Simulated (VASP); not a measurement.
# C (R-3m) in VASP: relaxation of cell and atoms with LDA

Aim: the relaxation of cell and atoms of C with LDA.

All numbers are computed with VASP 6.6.1; they aren't measurements. Logs are shortened: lines on timing, memory, paths and dates and some standing lists are left out, and cuts for length are marked.

### Step 1. The cell of the first run

Symmetry: R-3m, No. 166, trigonal system. Conventional cell: a = 2.415 Å, b = 2.415 Å, c = 17.004 Å, α = 90.00°, β = 90.00°, γ = 120.00°. C (site symmetry 3m) has 3 C at 1.39 Å within 1.9 Å. C (site symmetry 3m) has 3 C at 1.39 Å within 1.9 Å.

### Step 2. Relaxation of cell and atoms, LDA, target pressure 35 GPa, at which the enthalpy is minimised

Input file INCAR:

```
ALGO     = Normal         # electronic algorithm
EDIFF    = 1E-7           # SCF threshold, eV
EDIFFG   = -0.001         # ionic threshold
ENCUT    = 600            # plane-wave cutoff, eV
GGA      = CA             # functional
IBRION   = 2              # ionic algorithm
ISIF     = 3              # what is computed and relaxed
ISMEAR   = -1             # smearing method
LASPH    = T              # aspherical terms in the spheres
LCHARG   = F              # write CHGCAR
LREAL    = F              # projectors in reciprocal space
LWAVE    = F              # write WAVECAR
NELM     = 60             # most SCF steps
NSW      = 80             # ionic steps
PREC     = Accurate       # precision mode
PSTRESS  = 350.0        
SIGMA    = 0.15           # smearing width, eV
```

Input file KPOINTS:

```
k-points
0
Gamma
  18 18 18
```

Input file POSCAR:

```
C
1.0
    1.2077367924      0.6972871622      5.6678590178
   -1.2077367924      0.6972871622      5.6678590178
    0.0000000000     -1.3945743243      5.6678590178
C
4
Direct
    0.0806830354      0.0806830354      0.0806830354
    0.9193169646      0.9193169646      0.9193169646
    0.2524144983      0.2524144983      0.2524144983
    0.7475855017      0.7475855017      0.7475855017
```

Potentials or basis: VASP PAW LDA potentials, release 64 (C).

Started as:

```
$ cat potpaw_LDA.64/C/POTCAR > POTCAR
$ mpirun -np 1 vasp_std > vasp.out
```

OUTCAR:

```text
EDIFF = 1E-7
   EDIFFG = -0.001
   ENCUT = 600
   GGA = CA
   IBRION = 2
   ISIF = 3
   ISMEAR = -1
   LASPH = T
   LREAL = F
   NELM = 60
   NSW = 80
   PREC = Accurate
   PSTRESS = 350.0

 ion  position               nearest neighbor table
   1  0.081  0.081  0.081-   4 1.39   4 1.39   4 1.39
   2  0.919  0.919  0.919-   3 1.39   3 1.39   3 1.39
   3  0.252  0.252  0.252-   2 1.39   2 1.39   2 1.39
   4  0.748  0.748  0.748-   1 1.39   1 1.39   1 1.39

  LATTYP: Found a trigonal (rhomboedric) cell.
 ALAT       =     5.8369052924
 COS(alpha) =     0.9143732824

  Lattice vectors:

 A1 = (   1.2077367924,   0.6972871622,   5.6678590178)
 A2 = (  -1.2077367924,   0.6972871622,   5.6678590178)
 A3 = (   0.0000000000,  -1.3945743243,   5.6678590178)

Analysis of symmetry for initial positions (statically):
=====================================================================
 Subroutine PRICEL returns:
 Original cell was already a primitive cell.

 Routine SETGRP: Setting up the symmetry group for a
 trigonal (rhombohedral) supercell.

 Subroutine GETGRP returns: Found 12 space group operations
 (whereof 12 operations were pure point group operations)
 out of a pool of 12 trial point group operations.

The static configuration has the point symmetry D_3d.

Analysis of symmetry for dynamics (positions and initial velocities):
=====================================================================
 Subroutine PRICEL returns:
 Original cell was already a primitive cell.

 Routine SETGRP: Setting up the symmetry group for a
 trigonal (rhombohedral) supercell.

 Subroutine GETGRP returns: Found 12 space group operations
 (whereof 12 operations were pure point group operations)
 out of a pool of 12 trial point group operations.

The dynamic configuration has the point symmetry D_3d.

 Subroutine INISYM returns: Found 12 space group operations
 (whereof 12 operations are pure point group operations),
 and found     1 'primitive' translations

----------------------------------------------------------------------------------------

                                     Primitive cell

  volume of cell :      28.6388

  direct lattice vectors                    reciprocal lattice vectors
     1.207736792  0.697287162  5.667859018     0.413997489  0.239021562  0.058811155
    -1.207736792  0.697287162  5.667859018    -0.413997489  0.239021562  0.058811155
     0.000000000 -1.394574324  5.667859018     0.000000000 -0.478043124  0.058811155

  length of vectors
     5.836905292  5.836905292  5.836905292     0.481647153  0.481647153  0.481647153

  position of ions in fractional coordinates (direct lattice)
     0.080683035  0.080683035  0.080683035
     0.919316965  0.919316965  0.919316965
     0.252414498  0.252414498  0.252414498
     0.747585502  0.747585502  0.747585502

  ion indices of the primitive-cell ions
   primitive index   ion index
                 1           1
                 2           2
                 3           3
                 4           4

----------------------------------------------------------------------------------------

 KPOINTS: k-points

Automatic generation of k-mesh.
 Grid dimensions read from file:
 generate k-points for:   18   18   18

 Generating k-lattice:

  Cartesian coordinates                     Fractional coordinates (reciprocal lattice)
     0.022999861  0.013278976  0.003267286     0.055555556  0.000000000 -0.000000000
    -0.022999861  0.013278976  0.003267286     0.000000000  0.055555556 -0.000000000
     0.000000000 -0.026557951  0.003267286    -0.000000000 -0.000000000  0.055555556

  Length of vectors
     0.026758175  0.026758175  0.026758175

  Shift w.r.t. Gamma in fractional coordinates (k-lattice)
     0.000000000  0.000000000  0.000000000

 Subroutine IBZKPT returns following result:
 ===========================================

 Found    580 irreducible k-points:

 Following reciprocal coordinates:
            Coordinates               Weight
  0.000000  0.000000  0.000000      1.000000
  0.055556 -0.000000  0.000000      6.000000
  0.111111 -0.000000  0.000000      6.000000
  0.166667  0.000000  0.000000      6.000000
  0.222222 -0.000000  0.000000      6.000000
  0.277778 -0.000000 -0.000000      6.000000
[... 16 lines left out ...]
 -0.277778  0.055556 -0.000000     12.000000
 -0.222222  0.055556  0.000000     12.000000
 [... further k-points ...]
   k-points           NKPTS =    580   k-points in BZ     NKDIM =    580   number of bands    NBANDS=     12
   number of dos      NEDOS =    301   number of ions     NIONS =      4
   total plane-waves  NPLWV = 110592
   dimension x,y,z NGX =    48 NGY =   48 NGZ =   48
   dimension x,y,z NGXF=    96 NGYF=   96 NGZF=   96
   ions per type =               4
   NGX,Y,Z   is equivalent  to a cutoff of  13.67, 13.67, 13.67 a.u.
   NGXF,Y,Z  is equivalent  to a cutoff of  27.34, 27.34, 27.34 a.u.
 SYSTEM =  unknown system
   PREC   = accura    normal or accurate (medium, high low for compatibility)
   ISTART =      0    job   : 0-new  1-cont  2-samecut
   ICHARG =      2    charge: 1-file 2-atom 10-const
   ISPIN  =      1    spin polarized calculation?
   LNONCOLLINEAR =      F non collinear calculations
   LSORBIT =      F    spin-orbit coupling
   LASPH  =      T    aspherical Exc in radial PAW
   ENCUT  =  600.0 eV  44.10 Ry    6.64 a.u.  11.66 11.66 11.66*2*pi/ulx,y,z
   NELM   =     60;   NELMIN=  2; NELMDL= -5     # of ELM steps
   EDIFF  = 0.1E-06   stopping-criterion for ELM
   LREAL  =      F    real-space projection
   EDIFFG = -.1E-02   stopping-criterion for IOM
   NSW    =     80    number of steps for IOM
   IBRION =      2    ionic relax: 0-MD 1-quasi-New 2-CG
   NFREE  =      1    steps in history (QN), initial steepest desc. (CG)
   ISIF   =      3    stress and relaxation
   ISYM   =      2    0-nonsym 1-usesym 2-fastsym
   POTIM  = 0.5000    time-step for ionic-motion
   TEBEG  =    0.0;   TEEND  =   0.0 temperature during run
   PSTRESS=  350.0 pullay stress
   NELECT =      16.0000    total number of electrons
   NUPDOWN=      -1.0000    fix difference up-down
   EMIN   =  10.00;   EMAX   =-10.00  energy-range for DOS
   EFERMI =   0.00;   METHOD = LEGACY
   ISMEAR =    -1;   SIGMA  =   0.15  broadening in eV -4-tet -1-fermi 0-gaus
   EFERMI_NEDOS =   21; number of points for ismear=-14 and -15
   IALGO  =     38    algorithm
   IMIX   =      4    mixing-type and parameters
     AMIX     =   0.40;   BMIX     =  1.00
     AMIX_MAG =   1.60;   BMIX_MAG =  1.00
  volume/ion in A,a.u.               =       7.16        48.32
  Fermi-wavevector in a.u.,A,eV,Ry     =   1.348332  2.547977 24.735369  1.817998
  Thomas-Fermi vector in A             =   2.476009
   LORBIT       =      0    0 simple, 1 ext, 2 COOP (PROOUT), +10 PAW based schemes
   GGA     = CA    functional components
   LHFCALC =     F    Hartree Fock is set to
   AEXX    =    0.0000 exact exchange contribution
   IVDW    =     0    specifies the selected vdW correction
   LEPSILON=     F    determine dielectric tensor
   LRPA    =     F    only Hartree local field effects (RPA)
 conjugate gradient relaxation of ions
 non-spin polarized calculation
  energy-cutoff  :      600.00
  volume of cell :       28.64
 maximum number of plane-waves:       973
   NGX = 23   NGY = 23   NGZ = 23

--------------------------------------- Ionic step        1  -------------------------------------------

 number of electron      16.0000000 magnetization

 Free energy of the ion-electron system (eV)
  ---------------------------------------------------
  ext. energy  EPLUGINS =         0.00000000
  ---------------------------------------------------
  free energy    TOTEN  =       -40.16075341 eV

  energy without entropy =      -40.14827159  energy(sigma->0) =      -40.15451250

------------------------ aborting loop because EDIFF is reached ----------------------------------------

  FORCE on cell =-STRESS in cart. coord.  units (eV):
  Direction    XX          YY          ZZ          XY          YZ          ZX
  --------------------------------------------------------------------------------------
  -------------------------------------------------------------------------------------
  Total        3.3629782      3.3629782      3.1361516      0.0000000      0.0000000      0.0000000
  in kB      188.1396697    188.1396697    175.4500012      0.0000000      0.0000000      0.0000000
  external PRESSURE =    -166.0902198 kB  Pullay stress =     350.0000000 kB
[... 103 lines left out ...]
  energy  without entropy=      -39.9644576143  energy(sigma->0) =      -39.97063536

  enthalpy is  TOTEN    =       -33.9656036182 eV   P V=        6.0112094848

[... ionic steps 4 to 9 ...]

--------------------------------------- Ionic step       10  -------------------------------------------

 number of electron      16.0000000 magnetization

------------------------ aborting loop because EDIFF is reached ----------------------------------------
[... 75 lines left out ...]
--------------------------------------- Ionic step       12  -------------------------------------------

 number of electron      16.0000000 magnetization

 Free energy of the ion-electron system (eV)
  ---------------------------------------------------
  ext. energy  EPLUGINS =         0.00000000
  ---------------------------------------------------
  free energy    TOTEN  =       -39.77648754 eV

  energy without entropy =      -39.75980951  energy(sigma->0) =      -39.76814853

 E-fermi :   7.6958     XC(G=0): -12.4694

 val. band max:        7.6908960675   @ k =  -0.3333   0.3889   0.0556
 cond. band min:       7.7355512154   @ k =  -0.2778   0.3333   0.0556
 fundamental gap:      0.0446551479
 Fermi energy:         7.6957857182

 k-point     1 :       0.0000    0.0000    0.0000
  band No.  band energies     occupation
      1     -13.1146      2.00000
      2     -11.5575      2.00000
      3      -3.0181      2.00000
      4       2.7389      2.00000
      5       4.7166      2.00000
      6       4.7166      2.00000
      7       4.7376      2.00000
      8       4.7376      2.00000
      9      14.7347      0.00000
     10      16.4964      0.00000
     11      16.4964      0.00000
     12      16.5692      0.00000
[... 331 lines left out ...]
 k-point    24 :      -0.2222    0.0556    0.0000
  band No.  band energies     occupation
      1     -11.4604      2.00000
      2     -10.0387      2.00000
      3      -0.9804      2.00000
      4       0.0020      2.00000
      5       0.4016      2.00000
      6       2.2345      2.00000
      7       2.3719      2.00000
      8       4.4003      2.00000
      9      14.4740      0.00000
     10      15.5574      0.00000
     11      16.3478      0.00000
     12      16.9250      0.00000

 [... further k-points ...]

------------------------ aborting loop because EDIFF is reached ----------------------------------------

  FORCE on cell =-STRESS in cart. coord.  units (eV):
  Direction    XX          YY          ZZ          XY          YZ          ZX
  --------------------------------------------------------------------------------------
  -------------------------------------------------------------------------------------
  Total        5.7317866      5.7317866      5.7295668     -0.0000000      0.0000000      0.0000000
  in kB      350.0184695    350.0184694    349.8829204     -0.0000000      0.0000000      0.0000000
  external PRESSURE =      -0.0267136 kB  Pullay stress =     350.0000000 kB
[... 23 lines left out ...]
  energy  without entropy=      -39.7598095147  energy(sigma->0) =      -39.76814853

  enthalpy is  TOTEN    =       -34.0450034339 eV   P V=        5.7314841030

 reached required accuracy - stopping structural energy minimisation
```

It took 39 min on 1 thread of Intel Xeon 6975P-C (Granite Rapids), shared host; peak memory 0.4 GiB.

Results:

```yaml
Free_energy: -39.7765 eV
Relaxed_volume: 6.56 Å³/atom
Relaxed_cell: a = 5.458 Å, b = 5.458 Å, c = 5.458 Å, α = 25.35°, β = 25.35°, γ = 25.35°
Space_group_after_relaxing_to_0.1_Å: R-3m (No. 166)
Energy_change_on_relaxing_the_run_minimises_the_enthalpy: +96.1 meV/atom
Ionic_steps: 12
Pressure_after_relaxing: 35.0 GPa
Band_gap_on_the_k_mesh: zero (bands 8 and 9 overlap by 0.50 eV)
```

Step by step:
```csv
step,energy change (eV),largest force (eV/Å),pressure (GPa),volume (Å³)
1,0.0000,0.0007,18.39,28.64
2,0.7684,0.0305,69.56,25.67
3,0.1839,0.0100,35.02,27.52
4,0.3016,0.0392,34.87,26.66
5,0.3762,0.0578,35.07,26.27
6,0.3860,0.0602,35.11,26.23
7,0.3825,0.0293,34.77,26.24
8,0.3836,0.0084,34.88,26.24
9,0.3871,0.0102,35.29,26.22
10,0.3851,0.0093,35.06,26.23
11,0.3847,0.0051,35.03,26.23
12,0.3843,0.0002,35.00,26.24
```

Final structure:
```
C
1.0
     1.19770    0.69149    5.27990
    -1.19770    0.69149    5.27990
     0.00000   -1.38298    5.27990
C
4
Direct
  0.08067 0.08067 0.08067
  0.91933 0.91933 0.91933
  0.25219 0.25219 0.25219
  0.74781 0.74781 0.74781
```

Levels at points of the mesh, in eV from the Fermi level:
```
           k point  band 5  band 6  band 7  band 8  band 9  band 10  band 11  band 12
(0.00, 0.00, 0.00)   -2.98   -2.98   -2.96   -2.96    7.04     8.80     8.80     8.87
(0.50, 0.00, 0.00)   -6.68   -6.59   -4.30   -1.44    0.91     3.43     8.15     8.33
(0.50, 0.50, 0.00)   -6.83   -6.43   -3.11   -2.52    1.30     2.59     7.34     9.25
(0.50, 0.50, 0.50)   -3.07   -3.07   -2.86   -2.86    8.63     8.63     9.06     9.06
```

Caveat: the cell is relaxed towards a set pressure, so the run minimises the enthalpy, not the energy. Zero-point motion and thermal expansion aren't in these numbers.

The gap in the log of VASP goes by the Fermi energy; the results here count the filled bands.